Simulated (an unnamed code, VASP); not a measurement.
## Two plane-wave programs on Si2W

INCAR

```
SYSTEM = Si2W
ALGO = Normal ; EDIFF = 1E-8
ENCUT = 400 ; GGA = PS
GGA_COMPAT = .FALSE. ; ISIF = 2
ISMEAR = -1 ; LASPH = .TRUE.
LCHARG = .FALSE. ; LEFG = .TRUE.
LREAL = .FALSE. ; LWAVE = .FALSE.
NBANDS = 18 ; NELM = 120
PREC = Accurate ; SIGMA = 0.03
```

File KPOINTS:

```
k-points
0
G
  18 18 18
  0 0 0
```

The input POSCAR:

```
Si2W
1.0
   -1.6060000000      1.6060000000      4.0188000000
    1.6060000000     -1.6060000000      4.0188000000
    1.6060000000      1.6060000000     -4.0188000000
Si W
2 1
Direct
    0.3330000000      0.3330000000      0.0000000000
    0.6670000000      0.6670000000      0.0000000000
    0.0000000000      0.0000000000      0.0000000000
```

Input for the unnamed code:

```yaml
crystal:
  lattice:
    - [-1.606, 1.606, 4.0188]
    - [1.606, -1.606, 4.0188]
    - [1.606, 1.606, -4.0188]
  atoms:
    - { symbol: Si, position: [0.333, 0.333, 0.0] }
    - { symbol: Si, position: [0.667, 0.667, 0.0] }
    - { symbol: W, position: [0.0, 0.0, 0.0] }
kpoints:
  mp_grid: { grid: [18, 18, 18] }
scf:
  occupations: { method: fermi_dirac, width: 0.03 }
hamiltonian:
  xc: pbesol
  pseudopotentials: { kind: paw }
output:
  forces: true
  stress: true
  eigenvalues: true
  efg: { contact_densities: true }
  write_density: true
  write_potential: true
  elf: true
  volumetric_format: npy
```

Change from the starting cell: zz strain of +2 %, PAW files.

Alike in both runs: task electric field gradients; functional PBEsol; k mesh 18 × 18 × 18; occupations fermi-dirac, width 0.03 eV; no spin polarisation.

```csv
,VASP,unnamed code
version,VASP 6.6.1,unnamed code
potentials or method,"VASP PAW PBE potentials, release 64 (Si, W_sv)","PAW with the unnamed code's default frozen-core files, scalar-relativistic"
plane-wave cutoff (eV),400,420
valence electrons in the cell,22,22
```

The unnamed code gave:

* pressure (GPa): -7.9
* traceless stress, the component that is largest in VASP (GPa): -6.95
* rms of the force components (eV/Å): 0.151
* size of Vzz on the site where it differs most (V/Å²): 91.1

Estimate VASP's values.

pressure (GPa): -7.7; traceless stress, the component that is largest in VASP (GPa): -6.99; rms of the force components (eV/Å): 0.149; size of Vzz on the site where it differs most (V/Å²): 76.5.

VASP's potentials were made for PBE, not for PBEsol. Atom by atom the forces differ by 0.002 eV/Å (rms over components).

Neither program's run includes spin-orbit coupling.

Run times:

|  | unnamed code | VASP |
| --- | --- | --- |
| wall time | 27 s | not given |
| run on | 1 thread | 1 core |
| processor | Arm Neoverse V1 | virtual AMD Turin |
| launch command | `dft run input.yaml --threads 1 --pin off --max-ram 4096MiB --backend cpu --events-out ev --progress --plain --runs-dir out` | `mpirun -np 1 vasp_std > vasp.out` |

Each run was timed once on a shared host, so it is rough. A time includes anything else that the run computed. The unnamed code was a development build. These times show the scale of the cost.
